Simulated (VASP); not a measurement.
Set up this calculation in VASP 6.6.1, as the native input.

```yaml
Task: single point
Functional: PBEsol
Potentials_or_basis: VASP PAW PBE potentials, release 64 (Mg, Zn, O)
Cutoff: 600 eV
k_mesh: 12 × 12 × 4
Occupations: gaussian, width 0.01 eV
Spin: no spin polarisation
Dipole_correction: no
Further_INCAR_settings: ALGO = Normal; EDIFF = 1e-06; NBANDS = 26
```

The structure of Mg2ZnO3 lies in POSCAR:

```
Mg2ZnO3
1.0
    3.0329990000      0.0000000000      0.0000000000
   -1.5164995000      2.6266541837      0.0000000000
    0.0000000000      0.0000000000      7.4033160000
Mg Zn O
2 1 3
Direct
    0.3333333333      0.6666666667      0.6658000000
    0.6666666667      0.3333333333      0.3342000000
    0.0000000000      0.0000000000      0.0000000000
    0.3333333333      0.6666666667      0.1726190000
    0.6666666667      0.3333333333      0.8273810000
    0.0000000000      0.0000000000      0.5000000000
```

These files were run (other wordings do the same):

INCAR

```
PREC = Accurate ; ENCUT = 600
EDIFF = 1E-6 ; ISMEAR = 0
SIGMA = 0.01 ; LREAL = False
LASPH = True ; NELM = 120
ALGO = Normal ; ISIF = 2
LWAVE = False ; LCHARG = False
GGA = PS ; NBANDS = 26
GGA_COMPAT = False
```

KPOINTS

```
Automatic mesh
0
Gamma
  12 12 4
```

Potentials or basis: VASP PAW PBE potentials, release 64 (Mg, Zn, O).

The run is started by

```bash
$ cat potpaw_PBE.64/Mg/POTCAR potpaw_PBE.64/Zn/POTCAR potpaw_PBE.64/O/POTCAR > POTCAR
$ mpirun -np 1 vasp_std > vasp.out
```

It gave:

| Item | Value |
| --- | --- |
| Pressure | -6.0 GPa |
| Largest force | 0.102 eV/Å |
| Band gap on the k mesh | 2.79 eV (least direct gap 2.87 eV) |

Caveat: the cell stands under tension; the PAW data sets were made with another functional, which shifts forces and pressure a little.

It took 85 s on 1 thread of Intel(R) Xeon(R) Platinum 8259CL CPU @ 2.50GHz (Skylake/Cascade Lake), on a shared host, peak memory 0.26 GiB.
